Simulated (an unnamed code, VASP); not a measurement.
# TlH5: VASP beside the unnamed code

```xyz
6
Lattice="3.0130 0.0000 0.0000 -1.5065 2.6093 0.0000 0.0000 0.0000 6.7944" Properties=species:S:1:pos:R:3 pbc="T T T"
Tl    0.0000    0.0000    3.6090
H     1.5065    0.0000    0.7696
H    -0.7532    1.3047    0.7696
H     0.7532    1.3047    0.7696
H     0.0000    0.0000    5.4433
H     0.0000    0.0000    0.8296
```

Alike in both runs: task relaxation of cell and atoms; functional PBE; k mesh 12 × 12 × 6; occupations gaussian, width 0.1 eV; no spin polarisation.

|  | VASP | unnamed code |
| --- | --- | --- |
| version | VASP 6.6.1 | unnamed code |
| potentials or method | VASP PAW PBE potentials, release 64 (Tl_d, H) | scalar-relativistic, plane waves, PAW |
| plane-wave cutoff (eV) | 600 | 420 |
| valence electrons in the cell | 18 | 18 |

The unnamed code gave:

* gap on the k mesh at the Fermi level, each at its own relaxed structure (eV): none
* relaxed volume (Å³/atom): 9.27
* relaxed length of the cell vector where the two differ most in proportion (Å): 7.180

Which values does VASP return?

gap on the k mesh at the Fermi level, each at its own relaxed structure (eV): none; relaxed volume (Å³/atom): 9.22; relaxed length of the cell vector where the two differ most in proportion (Å): 7.154.

A gap of «none» marks a metal or a gap that the smearing closes.

Spin-orbit coupling is off throughout.

Time and hardware:

|  | VASP | unnamed code |
| --- | --- | --- |
| wall time | not given | 42 s |
| run on | 1 core | 1 thread |
| processor | Intel Xeon Platinum 8488C (Sapphire Rapids) | Intel Xeon Platinum 8375C (Ice Lake) |
| launch command | `mpirun -np 1 vasp_std > vasp.out` | `dft run input.yaml --threads 1 --pin off --max-ram 2560MiB --backend cpu --events-out ev --progress --plain --runs-dir out` |

Each run was timed once on a host shared with other jobs, which can slow it. The unnamed code's time covers its whole relaxation, of 10 steps. The unnamed code was a development build. These times show the scale of the cost.
